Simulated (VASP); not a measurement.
Write the native input for VASP 6.6.1 that does the following.

| Property | Result |
| --- | --- |
| Task | single point |
| Functional | r2SCAN |
| Potentials or basis | VASP PAW PBE potentials, release 64 (B, As) |
| Cutoff | 550 eV |
| k mesh | 6 × 6 × 6 |
| Occupations | fermi-dirac, width 0.05 eV |
| Spin | no spin polarisation |
| Dipole correction | no |
| Further INCAR settings | ALGO = Normal; EDIFF = 1e-06; NBANDS = 11 |

Crystal: BAs.

```xyz
2
Lattice="0.0000 2.3885 2.3885 2.3885 0.0000 2.3885 2.3885 2.3885 0.0000" Properties=species:S:1:pos:R:3 pbc="T T T"
B     0.0000    0.0000    0.0000
As    1.1943    1.0942    1.1943
```

These files were run (other wordings do the same):

POSCAR

```
BAs
1.0
    0.0000000000      2.3885000000      2.3885000000
    2.3885000000      0.0000000000      2.3885000000
    2.3885000000      2.3885000000      0.0000000000
B As
1 1
Direct
    0.0000000000      0.0000000000      0.0000000000
    0.2290663596      0.2709336404      0.2290663596
```

INCAR.step1

```
SYSTEM = BAs
PREC = Accurate ; ENCUT = 550
ISMEAR = -1 ; SIGMA = 0.05
LREAL = .False. ; LASPH = .True.
NELM = 120 ; NBANDS = 11
GGA = PE ; ALGO = Normal
EDIFF = 1E-5 ; LWAVE = .True.
LCHARG = .False. ; GGA_COMPAT = .False.
```

INCAR.step2

```
SYSTEM = BAs
PREC = Accurate ; ENCUT = 550
EDIFF = 1E-6 ; ISMEAR = -1
SIGMA = 0.05 ; LREAL = .False.
LASPH = .True. ; NELM = 120
ALGO = Normal ; ISIF = 2
LWAVE = .False. ; LCHARG = .False.
METAGGA = R2SCAN ; LMIXTAU = .True.
NBANDS = 11 ; ISTART = 1
GGA_COMPAT = .False.
```

KPOINTS

```
regular mesh
0
Gamma
  6 6 6
  0 0 0
```

Potentials or basis: VASP PAW PBE potentials, release 64 (B, As).

Launch:

```console
$ cat potpaw_PBE.64/B/POTCAR potpaw_PBE.64/As/POTCAR > POTCAR
$ cp INCAR.step1 INCAR
$ mpirun -np 1 vasp_std > vasp.out
$ cp INCAR.step2 INCAR
$ mpirun -np 1 vasp_std > vasp.out
```

Results of the run:

| Quantity | Value |
| --- | --- |
| Pressure | 1.6 GPa |
| Largest force | 1.711 eV/Å |
| Band gap on the k mesh | 0.57 eV (least direct gap 2.13 eV) |

Caveat: semilocal functionals underestimate gaps, and a narrow one can read as zero; the PAW data sets were made with another functional, which shifts forces and pressure a little.

Wall time 51 s on 1 thread of Intel(R) Xeon(R) Platinum 8375C CPU @ 2.90GHz (Ice Lake), with other jobs on the host, peak memory 0.17 GiB.
